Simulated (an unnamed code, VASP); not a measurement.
## Two plane-wave programs on CaO

```
Ca O
1.0
     0.00000    2.35574    2.35574
     2.35574    0.00000    2.35574
     2.35574    2.35574    0.00000
Ca O
1 1
Direct
  0.00000 0.00000 0.00000
  0.50000 0.50000 0.50000
```

Alike in both runs: task relaxation of cell and atoms; functional LDA; k mesh 8 × 8 × 8; occupations gaussian, width 0.02 eV; no spin polarisation.

```csv
,VASP,unnamed code
version,VASP 6.6.1,unnamed code
potentials or method,"VASP PAW LDA potentials, release 64 (Ca_sv, O), cutoff 600 eV","scalar-relativistic, plane waves, PAW"
valence electrons in the cell,16,16
```

The unnamed code gave:

* gap on the k mesh at the Fermi level, each at its own relaxed structure (eV): 3.45
* relaxed volume (Å³/atom): 13.04
* relaxed cell length with the largest relative difference (Å): 3.329

Task: Estimate VASP's values.

Result: gap on the k mesh at the Fermi level, each at its own relaxed structure (eV): 3.43; relaxed volume (Å³/atom): 13.13; relaxed cell length with the largest relative difference (Å): 3.336.

LDA's correlation is that of Perdew and Zunger in VASP and of Perdew and Wang (1992) in the unnamed code.

How long it took:

|  | VASP | unnamed code |
| --- | --- | --- |
| wall time | not given | 1.8 s |
| run on | 1 core | 2 threads |
| processor | Intel Xeon Platinum 8375C (Ice Lake) | Intel Xeon 6975P-C (Granite Rapids) |
| launch command | `mpirun -np 1 vasp_std > vasp.out` | `dft run input.yaml --threads 2 --pin off --max-ram 6144MiB --backend cpu --events-out ev --progress --plain --runs-dir out` |

Each time is that of a single run on a host shared with other jobs, which can slow it. The unnamed code's time covers its whole relaxation, of 4 steps. The unnamed code was a development build. These times show the scale of the cost.
